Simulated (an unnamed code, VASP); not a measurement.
## One calculation of InSb, two programs

The input INCAR:

```
SYSTEM = InSb
PREC = Accurate ; ENCUT = 400
EDIFF = 1E-6 ; ISMEAR = 0
SIGMA = 0.05 ; LREAL = .FALSE.
LASPH = .TRUE. ; NELM = 120
ALGO = Normal ; ISIF = 2
LWAVE = .FALSE. ; LCHARG = .FALSE.
LDIPOL = .TRUE. ; IDIPOL = 3
DIPOL = 0.5 0.5 0.377 ; GGA = PE
IVDW = 12 ; NBANDS = 26
GGA_COMPAT = .FALSE. ; NELMDL = -8
```

The input KPOINTS:

```
Automatic mesh
0
G
  6 6 1
  0 0 0
```

POSCAR

```
InSb
1.0
    4.6453220953      0.0000000000      0.0000000000
   -2.3226610477      4.0229669433      0.0000000000
    0.0000000000      0.0000000000     19.0491157136
In Sb
2 2
Direct
    0.3333333333      0.6666666667      0.2768925307
    0.2222222222      1.6666666667      0.5170379487
    0.6666666667      0.3333333333      0.2362314381
    0.5555555556      1.3333333333      0.4763768562
```

Input for the unnamed code:

```yaml
crystal:
  lattice:
    - [4.6453220953, 0.0, 0.0]
    - [-2.3226610477, 4.0229669433, 0.0]
    - [0.0, 0.0, 19.0491157136]
  atoms:
    - { symbol: In, position: [0.3333333333, 0.6666666667, 0.2768925307] }
    - { symbol: Sb, position: [0.6666666667, 0.3333333333, 0.2362314381] }
    - { symbol: In, position: [0.2222222222, 1.6666666667, 0.5170379487] }
    - { symbol: Sb, position: [0.5555555556, 1.3333333333, 0.4763768562] }
basis:
  ecutwfc: 420
kpoints:
  mp_grid: { grid: [6, 6, 1] }
hamiltonian:
  xc: pbe
  pseudopotentials: { kind: paw, paw: { folder: soft_1 } }
  dispersion: d3bj
scf:
  occupations: { method: gaussian, width: 0.05 }
output:
  forces: true
  eigenvalues: true
efield:
  axis: 3
  dipole_correction: true
  ramp_width: 0.04
```

Alike in both runs: task single point; functional PBE; dispersion D3(BJ); k mesh 6 × 6 × 1; occupations gaussian, width 0.05 eV; no spin polarisation.

|  | VASP | unnamed code |
| --- | --- | --- |
| version | VASP 6.6.1 | unnamed code |
| potentials or method | VASP PAW PBE potentials, release 64 (In_d, Sb), cutoff 400 eV | scalar-relativistic, plane waves, PAW |
| valence electrons in the cell | 36 | 56 |

The unnamed code gave:

```
gap on the k mesh at the Fermi level (eV) : 0.14
least direct gap on the mesh (eV)         : 0.26
rms of the force components (eV/Å)        : 0.062
```

Task: What did VASP give for the same quantities?

Result: gap on the k mesh at the Fermi level (eV): 0.13; least direct gap on the mesh (eV): 0.25; rms of the force components (eV/Å): 0.063.

VASP's potentials hold 36 valence electrons a cell and the unnamed code's 56, so a difference there can come from the potentials and not from the codes.

Spin-orbit coupling is off throughout.

How long it took:

|  | unnamed code | VASP |
| --- | --- | --- |
| wall time | 19 s | not given |
| run on | 1 thread | 1 core |
| processor | Arm Neoverse V2 | AMD EPYC 9R45 (Zen 5) |
| launch command | `dft run input.yaml --threads 1 --pin off --max-ram 3072MiB --backend cpu --events-out ev --progress --plain --runs-dir out` | `mpirun -np 1 vasp_std > vasp.out` |

Each time is that of a single run on a shared host, so it is rough. A run may also have computed things that aren't shown. The unnamed code was a development build. These times show the scale of the cost.
